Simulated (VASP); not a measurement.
Wanted: the native input for a VASP 6.6.1 run.

| Property | Result |
| --- | --- |
| Task | single point |
| Functional | PBE |
| Potentials or basis | VASP PAW PBE potentials, release 64 (La, N, O) |
| Cutoff | 600 eV |
| k mesh | 5 × 5 × 2 |
| Occupations | gaussian, width 0.2 eV |
| Spin | no spin polarisation |
| Dipole correction | no |
| Further INCAR settings | ALGO = Normal; EDIFF = 1e-06; NBANDS = 30 |

The structure of La2N3O lies in POSCAR:

```
La2N3O
1.0
    3.6660430215      0.0000000000      0.0000000000
    0.0000000000      3.6660430215      0.0000000000
    0.0000000000      0.0000000000      6.3704795092
La N O
2 3 1
Direct
    0.0000000000      0.0000000000      0.9904536544
    0.5000000000      0.5000000000      0.5111468312
    0.0000000000      0.0000000000      0.6003942680
    0.0000000000      0.0000000000      0.3894213065
    0.5000000000      0.5000000000      0.8920387184
    0.5000000000      0.5000000000      0.1165471916
```

The cell was generated, and may not be a known phase.

These files were run (other wordings do the same):

INCAR

```
SYSTEM = La2N3O
PREC = Accurate ; ENCUT = 600
EDIFF = 1E-6 ; ISMEAR = 0
SIGMA = 0.2 ; LREAL = .FALSE.
LASPH = .TRUE. ; NELM = 200
ALGO = Normal ; ISIF = 2
LWAVE = .FALSE. ; LCHARG = .FALSE.
GGA = PE ; NBANDS = 30
GGA_COMPAT = .FALSE. ; LMAXMIX = 6
```

KPOINTS

```
regular mesh
0
G
  5 5 2
  0 0 0
```

Potentials or basis: VASP PAW PBE potentials, release 64 (La, N, O).

Run with:

```console
$ cat potpaw_PBE.64/La/POTCAR potpaw_PBE.64/N/POTCAR potpaw_PBE.64/O/POTCAR > POTCAR
$ mpirun -np 1 vasp_std > vasp.out
```

It gave:

```
Pressure               : 0.2 GPa
Largest force          : 0.192 eV/Å
Band gap on the k mesh : zero (an odd number of electrons rules out a gap without spin polarisation)
```

Caveat: the k points lie up to 0.49 Å⁻¹ apart, too coarse for converged energies and pressures of a metal; spin-orbit coupling is left out, which moves the levels of the heavy elements; an odd number of electrons without spin polarisation forces a metal; a magnetic or distorted state may lie lower.

Run time: 51 s on 1 thread of Intel Xeon 8481C, with other jobs on the host, peak memory 0.24 GiB.
